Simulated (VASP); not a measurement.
# ZnAs2C (P1) in VASP: notebook

ZnAs2C is run at these levels: PBE; tasks: single point.

Program: VASP 6.6.1. These are calculated values, not measurements. Logs are shortened: lines on timing, memory, paths and dates and some standing lists are left out, and cuts for length are marked.

## Step 1: The cell of the first run

The typed cell holds 16 atoms: a = 7.023 Å, b = 7.023 Å, c = 5.534 Å, α = 90.00°, β = 90.00°, γ = 90.00°.

## Step 2: Single point, PBE

INCAR

```
SYSTEM = ZnAs2C
PREC     = Accurate       ! precision mode
ENCUT    = 520            ! plane-wave cutoff, eV
EDIFF    = 1E-6           ! SCF threshold, eV
ISMEAR   = -1             ! smearing method
SIGMA    = 0.052          ! smearing width, eV
LREAL    = Auto         
LASPH    = .TRUE.         ! aspherical terms in the spheres
NELM     = 60             ! most SCF steps
ALGO     = Normal         ! electronic algorithm
ISIF     = 2              ! what is computed and relaxed
LWAVE    = .FALSE.        ! write WAVECAR
LCHARG   = .FALSE.        ! write CHGCAR
GGA      = PE             ! functional
NBANDS   = 66             ! bands
```

KPOINTS

```
regular mesh
0
G
  2 2 2
  0 0 0
```

POSCAR

```
ZnAs2C
1.0
    7.0229352620      0.0000000000      0.0000000000
    0.0000000000      7.0229352620      0.0000000000
    0.0000000000      0.0000000000      5.5342151151
Zn As C
4 8 4
Direct
    0.0086438217     -0.0026278186      0.0054213650
    0.0005581712      0.4936138339     -0.0023569738
    0.4979625854     -0.0037747749      0.0012578116
    0.5052458648      0.4995657612      0.0015380681
   -0.0014913992      0.2565287779      0.2943233984
    0.2478751313     -0.0034729069      0.7073732984
   -0.0043285320      0.7499935288      0.2951983192
    0.2510955796      0.4949903239      0.6966727747
    0.4978975129      0.2471339882      0.2949907017
    0.7494305164      0.0028754359      0.6992697103
    0.5000288154      0.7496912336      0.2962967586
    0.7528175617      0.5084510773      0.7111357109
    0.2456958431      0.2600187716      0.4873661294
    0.2527917365      0.7496462382      0.5111492671
    0.7392930173      0.2555538294      0.4963516854
    0.7363018178      0.7681377941      0.5027959597
```

Potentials or basis: VASP PAW PBE potentials, release 64 (Zn, As, C).

On the command line:

```sh
$ cat potpaw_PBE.64/Zn/POTCAR potpaw_PBE.64/As/POTCAR potpaw_PBE.64/C/POTCAR > POTCAR
$ mpirun -np 1 vasp_std > vasp.out
```

OUTCAR:

```text
SYSTEM = ZnAs2C
   PREC = Accurate
   ENCUT = 520
   EDIFF = 1E-6
   ISMEAR = -1
   LREAL = Auto
   LASPH = .TRUE.
   NELM = 60
   ISIF = 2
   GGA = PE

 ion  position               nearest neighbor table
   1  0.009  0.997  0.005-   6 2.35   7 2.37   5 2.42  10 2.49
   2  0.001  0.494  0.998-   5 2.34  12 2.36   8 2.42   7 2.44
   3  0.498  0.996  0.001-  11 2.38   6 2.39   9 2.40  10 2.43
   4  0.505  0.500  0.002-  12 2.37  11 2.40   9 2.40   8 2.46
   5  0.999  0.257  0.294-  13 2.04  15 2.14   2 2.34   1 2.42
   6  0.248  0.997  0.707-  14 2.05  13 2.22   1 2.35   3 2.39
[... 8 lines left out ...]
  15  0.739  0.256  0.496-   9 2.03  10 2.10   5 2.14  12 2.14
  16  0.736  0.768  0.503-  10 1.98  11 2.02   7 2.16  12 2.16

  LATTYP: Found a simple tetragonal cell.
 ALAT       =     7.0229352620
 C/A-ratio  =     0.7880202378

  Lattice vectors:

 A1 = (   7.0229352620,   0.0000000000,   0.0000000000)
 A2 = (   0.0000000000,   7.0229352620,   0.0000000000)
 A3 = (   0.0000000000,   0.0000000000,   5.5342151151)

Analysis of symmetry for initial positions (statically):
=====================================================================
 Subroutine PRICEL returns:
 Original cell was already a primitive cell.

 Routine SETGRP: Setting up the symmetry group for a
 simple tetragonal supercell.

 Subroutine GETGRP returns: Found  1 space group operations
 (whereof  1 operations were pure point group operations)
 out of a pool of 16 trial point group operations.

The static configuration has the point symmetry C_1 .

Analysis of symmetry for dynamics (positions and initial velocities):
=====================================================================
 Subroutine PRICEL returns:
 Original cell was already a primitive cell.

 Routine SETGRP: Setting up the symmetry group for a
 simple tetragonal supercell.

 Subroutine GETGRP returns: Found  1 space group operations
 (whereof  1 operations were pure point group operations)
 out of a pool of 16 trial point group operations.

The dynamic configuration has the point symmetry C_1 .

 Subroutine INISYM returns: Found  1 space group operations
 (whereof  1 operations are pure point group operations),
 and found     1 'primitive' translations

----------------------------------------------------------------------------------------

                                     Primitive cell

  volume of cell :     272.9565

  direct lattice vectors                    reciprocal lattice vectors
     7.022935262  0.000000000  0.000000000     0.142390605  0.000000000  0.000000000
     0.000000000  7.022935262  0.000000000     0.000000000  0.142390605  0.000000000
     0.000000000  0.000000000  5.534215115     0.000000000  0.000000000  0.180694096

  length of vectors
     7.022935262  7.022935262  5.534215115     0.142390605  0.142390605  0.180694096

  position of ions in fractional coordinates (direct lattice)
     0.008643822  0.997372181  0.005421365
     0.000558171  0.493613834  0.997643026
     0.497962585  0.996225225  0.001257812
     0.505245865  0.499565761  0.001538068
     0.998508601  0.256528778  0.294323398
     0.247875131  0.996527093  0.707373298
[... 8 lines left out ...]
     0.739293017  0.255553829  0.496351685
     0.736301818  0.768137794  0.502795960

  ion indices of the primitive-cell ions
   primitive index   ion index
                 1           1
                 2           2
                 3           3
                 4           4
                 5           5
                 6           6
[... 8 lines left out ...]
                15          15
                16          16

----------------------------------------------------------------------------------------

 KPOINTS: regular mesh

Automatic generation of k-mesh.
 Grid dimensions read from file:
 generate k-points for:    2    2    2

 Generating k-lattice:

  Cartesian coordinates                     Fractional coordinates (reciprocal lattice)
     0.071195302  0.000000000  0.000000000     0.500000000  0.000000000  0.000000000
     0.000000000  0.071195302  0.000000000     0.000000000  0.500000000  0.000000000
     0.000000000  0.000000000  0.090347048     0.000000000  0.000000000  0.500000000

  Length of vectors
     0.071195302  0.071195302  0.090347048

  Shift w.r.t. Gamma in fractional coordinates (k-lattice)
     0.000000000  0.000000000  0.000000000

 Subroutine IBZKPT returns following result:
 ===========================================

 Found      8 irreducible k-points:

 Following reciprocal coordinates:
            Coordinates               Weight
  0.000000  0.000000  0.000000      1.000000
  0.500000  0.000000  0.000000      1.000000
  0.000000  0.500000  0.000000      1.000000
  0.500000  0.500000  0.000000      1.000000
  0.000000  0.000000  0.500000      1.000000
  0.500000  0.000000  0.500000      1.000000
  0.000000  0.500000  0.500000      1.000000
  0.500000  0.500000  0.500000      1.000000
   k-points           NKPTS =      8   k-points in BZ     NKDIM =      8   number of bands    NBANDS=     66
   number of dos      NEDOS =    301   number of ions     NIONS =     16
   total plane-waves  NPLWV = 122472
   dimension x,y,z NGX =    54 NGY =   54 NGZ =   42
   dimension x,y,z NGXF=   108 NGYF=  108 NGZF=   84
   ions per type =               4   8   4
   NGX,Y,Z   is equivalent  to a cutoff of  12.78, 12.78, 12.62 a.u.
   NGXF,Y,Z  is equivalent  to a cutoff of  25.57, 25.57, 25.23 a.u.
 SYSTEM =  ZnAs2C
   PREC   = accura    normal or accurate (medium, high low for compatibility)
   ISTART =      0    job   : 0-new  1-cont  2-samecut
   ICHARG =      2    charge: 1-file 2-atom 10-const
   ISPIN  =      1    spin polarized calculation?
   LNONCOLLINEAR =      F non collinear calculations
   LSORBIT =      F    spin-orbit coupling
   LASPH  =      T    aspherical Exc in radial PAW
   ENCUT  =  520.0 eV  38.22 Ry    6.18 a.u.  13.06 13.06 10.29*2*pi/ulx,y,z
   NELM   =     60;   NELMIN=  2; NELMDL= -5     # of ELM steps
   EDIFF  = 0.1E-05   stopping-criterion for ELM
   LREAL  =      T    real-space projection
   EDIFFG = 0.1E-04   stopping-criterion for IOM
   NSW    =      0    number of steps for IOM
   IBRION =     -1    ionic relax: 0-MD 1-quasi-New 2-CG
   NFREE  =      0    steps in history (QN), initial steepest desc. (CG)
   ISIF   =      2    stress and relaxation
   ISYM   =      2    0-nonsym 1-usesym 2-fastsym
   POTIM  = 0.5000    time-step for ionic-motion
   TEBEG  =    0.0;   TEEND  =   0.0 temperature during run
   PSTRESS=    0.0 pullay stress
   NELECT =     104.0000    total number of electrons
   NUPDOWN=      -1.0000    fix difference up-down
   EMIN   =  10.00;   EMAX   =-10.00  energy-range for DOS
   EFERMI =   0.00;   METHOD = LEGACY
   ISMEAR =    -1;   SIGMA  =   0.05  broadening in eV -4-tet -1-fermi 0-gaus
   EFERMI_NEDOS =   21; number of points for ismear=-14 and -15
   IALGO  =     38    algorithm
   IMIX   =      4    mixing-type and parameters
     AMIX     =   0.40;   BMIX     =  1.00
     AMIX_MAG =   1.60;   BMIX_MAG =  1.00
  volume/ion in A,a.u.               =      17.06       115.13
  Fermi-wavevector in a.u.,A,eV,Ry     =   1.186829  2.242782 19.164665  1.408563
  Thomas-Fermi vector in A             =   2.322993
   LORBIT       =      0    0 simple, 1 ext, 2 COOP (PROOUT), +10 PAW based schemes
   GGA     = PE    functional components
   LHFCALC =     F    Hartree Fock is set to
   AEXX    =    0.0000 exact exchange contribution
   IVDW    =     0    specifies the selected vdW correction
   LEPSILON=     F    determine dielectric tensor
   LRPA    =     F    only Hartree local field effects (RPA)
 non-spin polarized calculation
  energy-cutoff  :      520.00
  volume of cell :      272.96
 maximum number of plane-waves:      7372
 NGX is ok and might be reduce to    54
   NGX = 27   NGY = 27   NGZ = 21

 number of electron     104.0000002 magnetization

 Free energy of the ion-electron system (eV)
  ---------------------------------------------------
  ext. energy  EPLUGINS =         0.00000000
  ---------------------------------------------------
  free energy    TOTEN  =       -68.38752500 eV

  energy without entropy =      -68.30774157  energy(sigma->0) =      -68.34763328

 E-fermi :   4.9872     XC(G=0): -10.2400

 val. band max:        4.9707391129   @ k =   0.0000   0.0000   0.0000
 cond. band min:       4.9999749979   @ k =   0.0000   0.0000   0.0000
 fundamental gap:      0.0292358850
 Fermi energy:         4.9871530434

 k-point     1 :       0.0000    0.0000    0.0000
  band No.  band energies     occupation
      1     -10.8414      2.00000
      2      -9.4157      2.00000
      3      -9.2216      2.00000
      4      -7.5897      2.00000
      5      -7.5340      2.00000
      6      -7.2696      2.00000
[... 56 lines left out ...]
     63       8.1208      0.00000
     64       8.2196      0.00000

 k-point     2 :       0.5000    0.0000    0.0000
  band No.  band energies     occupation
      1     -10.3608      2.00000
      2     -10.2193      2.00000
      3      -8.8088      2.00000
      4      -8.5786      2.00000
      5      -7.1894      2.00000
      6      -7.1685      2.00000
[... 56 lines left out ...]
     63       7.8811      0.00000
     64       7.9685      0.00000

 k-point     3 :       0.0000    0.5000    0.0000
  band No.  band energies     occupation
      1     -10.3199      2.00000
      2     -10.2701      2.00000
      3      -8.7628      2.00000
      4      -8.5995      2.00000
      5      -7.2268      2.00000
      6      -7.1788      2.00000
[... 56 lines left out ...]
     63       7.9285      0.00000
     64       7.9840      0.00000

 k-point     4 :       0.5000    0.5000    0.0000
  band No.  band energies     occupation
      1      -9.9309      2.00000
      2      -9.8169      2.00000
      3      -9.5770      2.00000
      4      -9.5404      2.00000
      5      -6.7921      2.00000
      6      -6.7436      2.00000
[... 56 lines left out ...]
     63       8.4716      0.00000
     64       8.5732      0.00000

 k-point     5 :       0.0000    0.0000    0.5000
  band No.  band energies     occupation
      1     -10.6410      2.00000
      2      -9.3714      2.00000
      3      -9.1821      2.00000
      4      -7.8069      2.00000
      5      -7.4614      2.00000
      6      -7.4175      2.00000
[... 56 lines left out ...]
     63       8.6576      0.00000
     64       8.7481      0.00000

 k-point     6 :       0.5000    0.0000    0.5000
  band No.  band energies     occupation
      1     -10.1966      2.00000
      2     -10.0483      2.00000
      3      -8.7692      2.00000
      4      -8.5392      2.00000
      5      -7.5197      2.00000
      6      -7.4152      2.00000
[... 56 lines left out ...]
     63       8.0340      0.00000
     64       8.1119      0.00000

 k-point     7 :       0.0000    0.5000    0.5000
  band No.  band energies     occupation
      1     -10.1541      2.00000
      2     -10.1033      2.00000
      3      -8.7204      2.00000
      4      -8.5533      2.00000
      5      -7.4881      2.00000
      6      -7.4712      2.00000
[... 56 lines left out ...]
     63       8.0589      0.00000
     64       8.3209      0.00000

 k-point     8 :       0.5000    0.5000    0.5000
  band No.  band energies     occupation
      1      -9.7979      2.00000
      2      -9.6826      2.00000
      3      -9.4197      2.00000
      4      -9.3793      2.00000
      5      -7.2176      2.00000
      6      -7.1670      2.00000
[... 56 lines left out ...]
     63       8.2781      0.00000
     64       8.4417      0.00000
 [bands above 64 left out]

------------------------ aborting loop because EDIFF is reached ----------------------------------------

  FORCE on cell =-STRESS in cart. coord.  units (eV):
  Direction    XX          YY          ZZ          XY          YZ          ZX
  --------------------------------------------------------------------------------------
  -------------------------------------------------------------------------------------
  Total        4.9175151      6.3559764      4.2850376     -0.2167328     -1.2723988     -0.5041662
  in kB       28.8644257     37.3077876     25.1519610     -1.2721602     -7.4686219     -2.9593131
  external PRESSURE =      30.4413914 kB  Pullay stress =       0.0000000 kB

 VOLUME and BASIS-vectors are now :
 -----------------------------------------------------------------------------
  energy-cutoff  :      520.00
  volume of cell :      272.96
      direct lattice vectors                 reciprocal lattice vectors
     7.022935262  0.000000000  0.000000000     0.142390605  0.000000000  0.000000000
     0.000000000  7.022935262  0.000000000     0.000000000  0.142390605  0.000000000
     0.000000000  0.000000000  5.534215115     0.000000000  0.000000000  0.180694096

 POSITION                                       TOTAL-FORCE (eV/Angst)
 -----------------------------------------------------------------------------------
      0.06071      7.00448      0.03000        -0.455096      0.210714     -0.084162
      0.00392      3.46662      5.52117         0.264313      0.444620     -0.098351
      3.49716      6.99643      0.00696         0.120698      0.129094     -0.186255
      3.54831      3.50842      0.00851        -0.254573     -0.124657     -0.059569
      7.01246      1.80159      1.62885        -0.181079     -0.490206      0.520883
      1.74081      6.99855      3.91476         0.253407      0.131953     -0.817112
[... 8 lines left out ...]
      5.19201      1.79474      2.74692         0.322438      0.116924      0.303959
      5.17100      5.39458      2.78258         0.530333     -0.793165     -0.336304
 -----------------------------------------------------------------------------------
    total drift:                               -0.014403      0.010079      0.016673

  FREE ENERGIE OF THE ION-ELECTRON SYSTEM (eV)
  ---------------------------------------------------
  free  energy   TOTEN  =       -68.3875249989 eV

  energy  without entropy=      -68.3077415663  energy(sigma->0) =      -68.34763328
```

Wall time 4.3 min (1 thread of AMD EPYC 9R45 (Zen 5), shared host); peak memory 0.36 GiB.

Results:

```yaml
Free_energy: -68.3875 eV
Pressure: 3.0 GPa
Largest_force: 1.099 eV/Å
Band_gap_on_the_k_mesh: zero (band 52 reaches 5.07 eV, above the bottom of band 53 at 4.88 eV)
```

Forces on the atoms (eV/Å):
```
Zn  -0.455  0.211 -0.084
Zn   0.264  0.445 -0.098
Zn   0.121  0.129 -0.186
Zn  -0.255 -0.125 -0.060
As  -0.181 -0.490  0.521
As   0.253  0.132 -0.817
As   0.124 -0.129  0.708
As   0.274  0.084  0.302
As  -0.040  0.157  0.135
As   0.021  0.583  0.437
As  -0.360 -0.048  0.466
As  -0.336 -0.127 -1.039
C    0.049 -0.252  0.409
C   -0.332  0.106 -0.662
C    0.322  0.117  0.304
C    0.530 -0.793 -0.336
```

Levels at points of the mesh, in eV from the Fermi level:
```csv
k point,band 50,band 51,band 52,band 53,band 54,band 55
"(0.00, 0.00, 0.00)",-0.02,0.01,0.08,0.19,0.23,0.62
"(0.50, 0.00, 0.00)",-2.12,-0.36,-0.32,0.39,0.42,0.90
"(0.00, 0.50, 0.00)",-2.13,-0.39,-0.29,0.39,0.47,0.82
"(0.50, 0.50, 0.00)",-1.62,-1.60,-1.53,0.79,0.88,1.07
"(0.00, 0.00, 0.50)",-1.00,-0.50,-0.40,-0.11,-0.04,0.18
"(0.50, 0.00, 0.50)",-2.16,-0.18,-0.11,0.10,0.12,1.05
"(0.00, 0.50, 0.50)",-2.19,-0.11,-0.07,0.03,0.15,1.05
"(0.50, 0.50, 0.50)",-1.26,-1.20,-1.17,1.14,1.34,1.49
```

Caveat: the k points lie up to 0.57 Å⁻¹ apart; forces of over 1 eV/Å act on the atoms, so gaps and moduli don't describe the material at rest.

(Continued in part 2 of 2.)
